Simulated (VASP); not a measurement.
Runs of VASP 6.6.1 on CdInS2. The structure is that of space group P-3m1 (No. 164), or close to it. The cells are those of the table. 

```tsv
cell	gap on the mesh (eV)	pressure (GPa)	largest force (eV/Å)
a = 4.019, b = 4.019, c = 6.655 Å, angles 90.0, 90.0, 120.0°, 4 atoms	none	(a)	0.08
a = 3.939, b = 3.939, c = 6.930 Å, angles 90.0, 90.0, 120.0°, 4 atoms	none	-2.7	0.02
a = 4.185, b = 4.185, c = 6.138 Å, angles 90.0, 90.0, 120.0°, 4 atoms	none	(b)	0.16
a = 3.707, b = 3.707, c = 7.824 Å, angles 90.0, 90.0, 120.0°, 4 atoms	none	-3.6	0.06
a = 4.031, b = 4.031, c = 6.282 Å, angles 90.0, 90.0, 120.0°, 4 atoms	none	1.4	0.10
```

Alike in all rows: task single point; level PBE; potentials or basis VASP PAW PBE potentials, release 64 (Cd, In_d, S); no spin polarisation; k mesh 15 × 15 × 8; cutoff (eV) 520; smearing gaussian 0.15 eV.

Problem. Estimate the missing entries.

Solution. (a) -2.2; (b) -1.1.

Caveats: spin-orbit coupling is left out, which moves the levels of the heavy elements; an odd number of electrons without spin polarisation forces a metal; a magnetic or distorted state may lie lower; the stress differs along the axes, from -5 to 6 GPa (at least some runs); the stress differs along the axes, from -15 to 2 GPa (at least some runs); the stress differs along the axes, from -2 to 7 GPa (at least some runs).

A k mesh can miss the band edges, and the runs leave out spin-orbit coupling on Cd, In.

A gap of «none» marks levels without a gap at the run's occupations.

Timing: 5 timed runs behind this (PBE single point; inputs of 4 atoms) needed 5.9 to 13 min of wall time each (median 9.6 min), on one MPI rank of Intel Xeon 6975P-C or Intel Xeon 8259CL. Launch command: `mpirun -np 1 vasp_std > vasp.out`. The hosts were shared, so the times are rough.
